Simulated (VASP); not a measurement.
## B2AsH2: single point with PBE

The system is B2AsH2.

```
B H As
1.0
     0.00000    2.27676    5.01876
     2.25194    0.00000    5.01876
     2.25194    2.27676    0.00000
B H As
2 2 1
Direct
  0.75000 0.75000 0.75000
  0.25000 0.25000 0.25000
  0.36120 0.36120 0.63880
  0.63880 0.63880 0.36120
  0.00000 0.00000 0.00000
```

The cell was generated, and may not be a known phase.

| Item | Value |
| --- | --- |
| Program | VASP 6.6.1 |
| Task | single point |
| Functional | PBE |
| Potentials or basis | VASP PAW PBE potentials, release 64 (B, H, As) |
| Cutoff | 520 eV |
| k mesh | 6 × 6 × 6 |
| Occupations | gaussian, width 0.1 eV |
| Spin | no spin polarisation |
| Dipole correction | no |
| Further INCAR settings | ALGO = Normal; EDIFF = 1e-06; NBANDS = 14 |

| Property | Result |
| --- | --- |
| Pressure | -22.6 GPa |
| Largest force | 1.103 eV/Å |
| Band gap on the k mesh | zero (an odd number of electrons rules out a gap without spin polarisation) |

Forces on the atoms (eV/Å):
```
B    0.000  0.000  0.000
B    0.000  0.000  0.000
H    0.000  0.000 -1.103
H    0.000  0.000  1.103
As   0.000  0.000  0.000
```

Stress tensor (GPa, compression positive):
```
-25.86   0.00   0.00
  0.00 -24.85   0.00
  0.00   0.00 -17.11
```

Levels at points of the mesh, in eV from the Fermi level:
```csv
k point,band 5,band 6,band 7,band 8,band 9,band 10
"(0.00, 0.00, 0.00)",-0.73,1.11,1.76,1.77,1.81,1.92
"(0.50, 0.00, 0.00)",-1.44,-1.17,1.87,2.35,2.72,3.66
"(0.50, 0.50, 0.00)",-1.08,-0.22,1.67,2.67,2.68,2.81
"(0.50, 0.00, 0.50)",-4.48,-3.51,-1.15,-0.80,0.36,0.37
"(0.00, 0.50, 0.50)",-4.69,-3.61,-1.03,-0.66,0.35,0.51
```

Run time: 68 s on 1 thread of Intel Xeon 8259CL, on a shared host, peak memory 0.21 GiB.

Caveat: the stress differs along the axes, from -26 to -17 GPa; an odd number of electrons without spin polarisation forces a metal; a magnetic or distorted state may lie lower.
